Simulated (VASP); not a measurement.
# N (P6_3/mmc) in VASP: G0W0 quasiparticle levels with r2SCAN

Aim: the G0W0 quasiparticle levels of N with r2SCAN.

All numbers are computed with VASP 6.6.1; they aren't measurements. Logs are shortened: lines on timing, memory, paths and dates and some standing lists are left out, and cuts for length are marked.

## 1. The cell of the first run

The structure is hexagonal, space group P6_3/mmc (No. 194). The conventional cell has a = 3.580 Å, b = 3.580 Å, c = 7.642 Å, α = 90.00°, β = 90.00°, γ = 120.00°. N (site symmetry 3m) has 1 N at 1.09 Å within 1.5 Å.

## 2. G0W0 quasiparticle levels, r2SCAN

Input file POSCAR:

```
N
1.0
    3.5804202189      0.0000000000      0.0000000000
   -1.7902101095      3.1007348658      0.0000000000
    0.0000000000      0.0000000000      7.6415139778
N
4
Direct
    0.3333333333      0.6666666667      0.3215707895
    0.3333333333      0.6666666667      0.1784292105
    0.6666666667      0.3333333333      0.8215707895
    0.6666666667      0.3333333333      0.6784292105
```

Input file INCAR.step1:

```
PREC     = Accurate       # precision mode
ENCUT    = 500            # plane-wave cutoff, eV
EDIFF    = 1E-8           # SCF threshold, eV
ISMEAR   = 0              # smearing method
SIGMA    = 0.01           # smearing width, eV
LREAL    = F              # projectors in reciprocal space
LASPH    = T              # aspherical terms in the spheres
NELM     = 60             # most SCF steps
ALGO     = Normal         # electronic algorithm
LWAVE    = T              # write WAVECAR
LCHARG   = F              # write CHGCAR
METAGGA  = R2SCAN         # meta-GGA
LMIXTAU  = T
```

Input file INCAR.step2:

```
PREC     = Accurate       # precision mode
ENCUT    = 500            # plane-wave cutoff, eV
EDIFF    = 1E-8           # SCF threshold, eV
ISMEAR   = 0              # smearing method
SIGMA    = 0.01           # smearing width, eV
LREAL    = F              # projectors in reciprocal space
LASPH    = T              # aspherical terms in the spheres
NELM     = 1              # most SCF steps
ALGO     = Exact          # electronic algorithm
LWAVE    = T              # write WAVECAR
LCHARG   = F              # write CHGCAR
METAGGA  = R2SCAN         # meta-GGA
LMIXTAU  = T            
NBANDS   = 147            # bands
LOPTICS  = T              # frequency-dependent dielectric function
ISTART   = 1
```

Input file INCAR.step3:

```
PREC     = Accurate       # precision mode
ENCUT    = 500            # plane-wave cutoff, eV
EDIFF    = 1E-8           # SCF threshold, eV
ISMEAR   = 0              # smearing method
SIGMA    = 0.01           # smearing width, eV
LREAL    = F              # projectors in reciprocal space
LASPH    = T              # aspherical terms in the spheres
ALGO     = EVGW0          # electronic algorithm
LWAVE    = F              # write WAVECAR
LCHARG   = F              # write CHGCAR
METAGGA  = R2SCAN         # meta-GGA
LMIXTAU  = T            
NELMGW   = 1            
NBANDS   = 147            # bands
ENCUTGW  = 80.0           # cutoff of the response function
NOMEGA   = 96             # frequency points
PRECFOCK = Fast         
ISTART   = 1            
NBANDSGW = 18           
OMEGAMAX = 20
```

Input file KPOINTS:

```
regular mesh
0
Gamma
  6 6 2
```

Potentials or basis: VASP PAW PBE potentials, release 64 (N_GW).

Run with:

```console
$ cat potpaw_PBE.64/N_GW/POTCAR > POTCAR
$ cp INCAR.step1 INCAR
$ mpirun -np 1 vasp_std > vasp.out
$ cp INCAR.step2 INCAR
$ mpirun -np 1 vasp_std > vasp.out
$ cp INCAR.step3 INCAR
$ mpirun -np 1 vasp_std > vasp.out
```

OUTCAR:

```text
PREC = Accurate
   ENCUT = 500
   EDIFF = 1E-8
   ISMEAR = 0
   LREAL = F
   LASPH = T
   METAGGA = R2SCAN
   NELMGW = 1
   ENCUTGW = 80.0
   PRECFOCK = Fast
   ISTART = 1

 ion  position               nearest neighbor table
   1  0.333  0.667  0.322-   2 1.09
   2  0.333  0.667  0.178-   1 1.09
   3  0.667  0.333  0.822-   4 1.09
   4  0.667  0.333  0.678-   3 1.09

  LATTYP: Found a hexagonal cell.
 ALAT       =     3.5804202189
 C/A-ratio  =     2.1342505937

  Lattice vectors:

 A1 = (   3.5804202189,   0.0000000000,   0.0000000000)
 A2 = (  -1.7902101095,   3.1007348658,   0.0000000000)
 A3 = (   0.0000000000,   0.0000000000,   7.6415139778)

Analysis of symmetry for initial positions (statically):
=====================================================================
 Subroutine PRICEL returns:
 Original cell was already a primitive cell.

 Routine SETGRP: Setting up the symmetry group for a
 hexagonal supercell.

 Subroutine GETGRP returns: Found 24 space group operations
 (whereof 12 operations were pure point group operations)
 out of a pool of 24 trial point group operations.

The static configuration has the point symmetry D_3d.
 The point group associated with its full space group is D_6h.

Analysis of symmetry for dynamics (positions and initial velocities):
=====================================================================
 Subroutine PRICEL returns:
 Original cell was already a primitive cell.

 Routine SETGRP: Setting up the symmetry group for a
 hexagonal supercell.

 Subroutine GETGRP returns: Found 24 space group operations
 (whereof 12 operations were pure point group operations)
 out of a pool of 24 trial point group operations.

The dynamic configuration has the point symmetry D_3d.
 The point group associated with its full space group is D_6h.

 Subroutine INISYM returns: Found 24 space group operations
 (whereof 12 operations are pure point group operations),
 and found     1 'primitive' translations

----------------------------------------------------------------------------------------

                                     Primitive cell

  volume of cell :      84.8356

  direct lattice vectors                    reciprocal lattice vectors
     3.580420219  0.000000000  0.000000000     0.279296825  0.161252097  0.000000000
    -1.790210110  3.100734866  0.000000000     0.000000000  0.322504194  0.000000000
     0.000000000  0.000000000  7.641513978     0.000000000  0.000000000  0.130864120

  length of vectors
     3.580420219  3.580420219  7.641513978     0.322504194  0.322504194  0.130864120

  position of ions in fractional coordinates (direct lattice)
     0.333333333  0.666666667  0.321570790
     0.333333333  0.666666667  0.178429210
     0.666666667  0.333333333  0.821570790
     0.666666667  0.333333333  0.678429210

  ion indices of the primitive-cell ions
   primitive index   ion index
                 1           1
                 2           2
                 3           3
                 4           4

----------------------------------------------------------------------------------------

 KPOINTS: regular mesh

Automatic generation of k-mesh.
 Grid dimensions read from file:
 generate k-points for:    6    6    2

 Generating k-lattice:

  Cartesian coordinates                     Fractional coordinates (reciprocal lattice)
     0.046549471  0.026875350  0.000000000     0.166666667 -0.000000000  0.000000000
     0.000000000  0.053750699  0.000000000     0.000000000  0.166666667  0.000000000
     0.000000000  0.000000000  0.065432060     0.000000000  0.000000000  0.500000000

  Length of vectors
     0.053750699  0.053750699  0.065432060

  Shift w.r.t. Gamma in fractional coordinates (k-lattice)
     0.000000000  0.000000000  0.000000000

 Subroutine IBZKPT returns following result:
 ===========================================

 Found     14 irreducible k-points:

 Following reciprocal coordinates:
            Coordinates               Weight
  0.000000  0.000000  0.000000      1.000000
  0.166667  0.000000  0.000000      6.000000
  0.333333  0.000000  0.000000      6.000000
  0.500000  0.000000  0.000000      3.000000
  0.166667  0.166667  0.000000      6.000000
  0.333333  0.166667  0.000000     12.000000
  0.333333  0.333333  0.000000      2.000000
  0.000000  0.000000  0.500000      1.000000
  0.166667  0.000000  0.500000      6.000000
  0.333333  0.000000  0.500000      6.000000
  0.500000  0.000000  0.500000      3.000000
  0.166667  0.166667  0.500000      6.000000
  0.333333  0.166667  0.500000     12.000000
  0.333333  0.333333  0.500000      2.000000
   k-points           NKPTS =     14   k-points in BZ     NKDIM =     72   number of bands    NBANDS=    147
   number of dos      NEDOS =    301   number of ions     NIONS =      4
   total plane-waves  NPLWV =  43904
   dimension x,y,z NGX =    28 NGY =   28 NGZ =   56
   dimension x,y,z NGXF=    56 NGYF=   56 NGZF=  112
   ions per type =               4
   NGX,Y,Z   is equivalent  to a cutoff of  13.00, 13.00, 12.18 a.u.
   NGXF,Y,Z  is equivalent  to a cutoff of  26.00, 26.00, 24.37 a.u.
 SYSTEM =  unknown system
   PREC   = accura    normal or accurate (medium, high low for compatibility)
   ISTART =      1    job   : 0-new  1-cont  2-samecut
   ICHARG =      0    charge: 1-file 2-atom 10-const
   ISPIN  =      1    spin polarized calculation?
   LNONCOLLINEAR =      F non collinear calculations
   LSORBIT =      F    spin-orbit coupling
   LASPH  =      T    aspherical Exc in radial PAW
   ENCUT  =  500.0 eV  36.75 Ry    6.06 a.u.   6.53  6.53 13.93*2*pi/ulx,y,z
   NELM   =     60;   NELMIN=  2; NELMDL=  0     # of ELM steps
   EDIFF  = 0.1E-07   stopping-criterion for ELM
   LREAL  =      F    real-space projection
   EDIFFG = 0.1E-06   stopping-criterion for IOM
   NSW    =      0    number of steps for IOM
   IBRION =     -1    ionic relax: 0-MD 1-quasi-New 2-CG
   NFREE  =      0    steps in history (QN), initial steepest desc. (CG)
   ISIF   =      0    stress and relaxation
   ISYM   =      3    0-nonsym 1-usesym 2-fastsym
   POTIM  = 0.5000    time-step for ionic-motion
   TEBEG  =    0.0;   TEEND  =   0.0 temperature during run
   PSTRESS=    0.0 pullay stress
   NELECT =      20.0000    total number of electrons
   NUPDOWN=      -1.0000    fix difference up-down
   EMIN   =  10.00;   EMAX   =-10.00  energy-range for DOS
   EFERMI =   0.00;   METHOD = LEGACY
   ISMEAR =     0;   SIGMA  =   0.01  broadening in eV -4-tet -1-fermi 0-gaus
   EFERMI_NEDOS =   21; number of points for ismear=-14 and -15
   IALGO  =     38    algorithm
   IMIX   =      4    mixing-type and parameters
     AMIX     =   0.40;   BMIX     =  1.00
     AMIX_MAG =   1.60;   BMIX_MAG =  1.00
  volume/ion in A,a.u.               =      21.21       143.12
  Fermi-wavevector in a.u.,A,eV,Ry     =   1.011328  1.911133 13.915833  1.022785
  Thomas-Fermi vector in A             =   2.144371
   LORBIT       =      0    0 simple, 1 ext, 2 COOP (PROOUT), +10 PAW based schemes
   METAGGA = R2SCAN    functional components
   LHFCALC =     T    Hartree Fock is set to
   PRECFOCK=fast      Normal, Fast or Accurate (Low or Medium for compatibility)
   ENCUT4O =  -1.0   cutoff for four orbital integrals eV
   NKREDX  =     1    reduce k-point grid by
   NKREDY  =     1    reduce k-point grid by
   NKREDZ  =     1    reduce k-point grid by
   AEXX    =    1.0000 exact exchange contribution
   HFSCREEN=    0.0000 screening length (either q_TF or 0.3 A-1)
   HFSCREENC=   0.0000 screening length for correlation (either q_TF or 0.3 A-1)
   ENCUTFOCK=  -1.0 apply spherical cutoff to Coloumb kernel
   IVDW    =     0    specifies the selected vdW correction
   LEPSILON=     F    determine dielectric tensor
   LRPA    =     F    only Hartree local field effects (RPA)
   LRPAFORCE           =     F    calculate RPA forces
   ENCUTGW             =  80.0    cutoff for response function in eV
   ENCUTGWSOFT         =  64.0    soft cutoff for Coulomb kernel in GW response function in eV
   ENCUTLF             =  -1.0    cutoff for local field effects
   NELMGW              =     1    number of iterations in solving QP/BSE equation
   NELMHF              =     1    number of iterations in the inner HF iteration
   NKREDLFX            =     1    NKREDLFY  =   1   NKREDLFZ  =   1
 non-spin polarized calculation
 Gauss-broadening in eV      SIGMA  =   0.01
  energy-cutoff  :      500.00
  volume of cell :       84.84
 maximum number of plane-waves:      2176
 NGX is ok and might be reduce to    28
   NGX = 13   NGY = 13   NGZ = 27
 maximum number of plane-waves:       156
 NGX is ok and might be reduce to    14

 QP shifts <psi_nk| G(iteration)W_0 |psi_nk>: iteration 1
 for sc-GW calculations column KS-energies equals QP-energies in previous step
 and V_xc(KS)=  KS-energies - (<T + V_ion + V_H > + <T+V_H+V_ion>^1  + <V_x>^1)

 k-point   1 :       0.0000    0.0000    0.0000
  band No.  KS-energies  QP-energies   sigma(KS)   V_xc(KS)     V^pw_x(r,r')   Z            occupation Imag(sigma)

      1     -26.3347     -33.3064     -25.6078     -21.0093     -31.0380       1.5161       2.0000       2.7590
      2     -26.3154     -36.3345     -25.6414     -21.0464     -31.0666       2.1804       2.0000       2.8509
      3     -11.1479     -13.4827     -19.4364     -16.4825     -23.1601       0.7904       2.0000       0.0540
      4     -10.3974     -12.6234     -20.3032     -17.5346     -23.9857       0.8040       2.0000       0.0485
      5      -8.1288     -10.8291     -20.3172     -17.1819     -21.4822       0.8612       2.0000       0.0025
      6      -8.1288     -10.8291     -20.3172     -17.1819     -21.4822       0.8612       2.0000       0.0025
[... 10 lines left out ...]
     17       6.9260       7.9666      -5.1021      -6.2516      -2.8730       0.9053       0.0000      -0.0294
     18      10.7610      11.8923      -4.6178      -5.8623      -2.3380       0.9090       0.0000      -0.0370

 k-point   2 :       0.1667    0.0000    0.0000
  band No.  KS-energies  QP-energies   sigma(KS)   V_xc(KS)     V^pw_x(r,r')   Z            occupation Imag(sigma)

      1     -26.3161     -34.0864     -25.6182     -21.0384     -31.0621       1.6966       2.0000       2.7764
      2     -26.2990     -43.0122     -25.6460     -21.0708     -31.0870       3.6530       2.0000       2.8615
      3     -11.0489     -13.3688     -19.5504     -16.6193     -23.2685       0.7915       2.0000       0.0567
      4     -10.3840     -12.6099     -20.3255     -17.5600     -24.0097       0.8049       2.0000       0.0485
      5      -8.4414     -11.2523     -19.7493     -16.4758     -21.2102       0.8587       2.0000       0.0063
      6      -8.3402     -11.0987     -20.0469     -16.8395     -21.2495       0.8600       2.0000       0.0028
[... 10 lines left out ...]
     17       7.5891       8.9483      -5.6141      -7.1345      -3.2442       0.8940       0.0000      -0.0350
     18      11.0908      12.1830      -4.3035      -5.4966      -1.9987       0.9155       0.0000      -0.0560

 k-point   3 :       0.3333    0.0000    0.0000
  band No.  KS-energies  QP-energies   sigma(KS)   V_xc(KS)     V^pw_x(r,r')   Z            occupation Imag(sigma)
[... 221 lines left out ...]
      1     -26.2541     -49.3533     -25.6408     -21.1369     -31.1430       5.1287       2.0000       2.8625
      2     -26.2541     -49.3533     -25.6408     -21.1369     -31.1430       5.1287       2.0000       2.8625
      3     -10.5559     -12.8222     -20.1247     -17.3057     -23.8093       0.8039       2.0000       0.0491
      4     -10.5559     -12.8222     -20.1247     -17.3057     -23.8093       0.8039       2.0000       0.0491
      5      -8.8001     -11.6697     -19.5597     -16.2184     -20.8083       0.8588       2.0000       0.0035
      6      -8.8001     -11.6697     -19.5597     -16.2184     -20.8083       0.8588       2.0000       0.0035
[... 10 lines left out ...]
     17       8.7911       9.9359      -4.4653      -5.7391      -2.1144       0.8987       0.0000      -0.0407
     18       8.7911       9.9359      -4.4653      -5.7391      -2.1144       0.8987       0.0000      -0.0407

 k-point  14 :       0.3333    0.3333    0.5000
  band No.  KS-energies  QP-energies   sigma(KS)   V_xc(KS)     V^pw_x(r,r')   Z            occupation Imag(sigma)

      1     -26.2450     -49.9877     -25.6375     -21.1508     -31.1546       5.2917       2.0000       2.8691
      2     -26.2450     -49.9877     -25.6375     -21.1508     -31.1546       5.2917       2.0000       2.8691
      3     -10.5197     -12.7793     -20.1791     -17.3715     -23.8659       0.8048       2.0000       0.0491
      4     -10.5197     -12.7793     -20.1791     -17.3715     -23.8659       0.8048       2.0000       0.0491
      5      -8.6629     -11.5043     -19.6988     -16.3945     -20.9137       0.8599       2.0000       0.0027
      6      -8.6629     -11.5043     -19.6988     -16.3945     -20.9137       0.8599       2.0000       0.0027
[... 10 lines left out ...]
     17       8.3942       9.5686      -4.8772      -6.1797      -2.4912       0.9016       0.0000      -0.0354
     18       8.3942       9.5686      -4.8772      -6.1797      -2.4912       0.9016       0.0000      -0.0354
```

Run time: 11 min. Hardware: 1 thread of AMD EPYC 9R45 (Zen 5), shared host; peak memory 1.5 GiB.

Results:

```yaml
Quasiparticle_gap: 13.66 eV
Least_direct_quasiparticle_gap: 13.72 eV
Band_gap_of_the_starting_levels_on_the_mesh: 7.69 eV
Least_direct_gap_of_the_starting_levels_on_the_mesh: 7.74 eV
```

Caveat: the k points lie up to 0.41 Å⁻¹ apart; bands, screening cutoff and mesh are small and nothing is extrapolated, so the quasiparticle values aren't converged; the standard files for N, O and F lose accuracy on very short bonds.
